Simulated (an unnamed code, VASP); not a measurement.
**One calculation of SiO2, two programs**

```
Si O
1.0
     7.09000    0.00000    0.00000
     0.00000    7.22000    0.00000
     0.00000    0.00000    7.30000
Si O
8 16
Direct
  0.47500 0.47300 0.46800
  0.02500 0.52700 0.96800
  0.52500 0.97300 0.03200
  0.97500 0.02700 0.53200
  0.72800 0.74100 0.73400
  0.77200 0.25900 0.23400
  0.27200 0.24100 0.76600
  0.22800 0.75900 0.26600
  0.60100 0.62500 0.59800
  0.89900 0.37500 0.09800
  0.39900 0.12500 0.90200
  0.10100 0.87500 0.40200
  0.09300 0.11500 0.68900
  0.40700 0.88500 0.18900
  0.90700 0.61500 0.81100
  0.59300 0.38500 0.31100
  0.10400 0.68500 0.09600
  0.39600 0.31500 0.59600
  0.89600 0.18500 0.40400
  0.60400 0.81500 0.90400
  0.69000 0.08000 0.12900
  0.81000 0.92000 0.62900
  0.31000 0.58000 0.37100
  0.19000 0.42000 0.87100
```

Alike in both runs: task electric field gradients; functional PBE; k mesh 3 × 3 × 3; occupations fermi-dirac, width 0.02 eV; no spin polarisation.

|  | VASP | unnamed code |
| --- | --- | --- |
| version | VASP 6.6.1 | unnamed code |
| potentials or method | VASP PAW PBE potentials, release 64 (Si, O) | plane-wave PAW, scalar-relativistic |
| plane-wave cutoff (eV) | 520 | 420 |
| valence electrons in the cell | 128 | 128 |

The unnamed code gave:

| Property | Result |
| --- | --- |
| gap on the k mesh at the Fermi level (eV) | 5.64 |
| pressure (GPa) | 5.2 |
| traceless stress, the component that is largest in VASP (GPa) | -1.17 |
| rms of the force components (eV/Å) | 1.371 |
| size of Vzz on the site where it differs most (V/Å²) | 94.3 |

Q: Which values does VASP return?

A: gap on the k mesh at the Fermi level (eV): 5.64; pressure (GPa): 5.3; traceless stress, the component that is largest in VASP (GPa): -1.19; rms of the force components (eV/Å): 1.391; size of Vzz on the site where it differs most (V/Å²): 86.2.

Atom by atom the forces differ by 0.023 eV/Å (rms over components). The functional is the same, so the differences come from potentials, cutoffs and numerics.

Time and hardware:

|  | VASP | unnamed code |
| --- | --- | --- |
| wall time | not given | 10 s |
| run on | 1 core | 1 thread |
| processor | Intel Xeon 6975P-C | AMD EPYC 9R45 (Zen 5) |
| launch command | `mpirun -np 1 vasp_std > vasp.out` | `dft run input.yaml --threads 1 --pin off --max-ram 3072MiB --backend cpu --events-out ev --progress --plain --runs-dir out` |

Each time is that of a single run on a host shared with other jobs, which can slow it. A run may also have computed things that aren't shown. The unnamed code was a development build. These times show the scale of the cost.
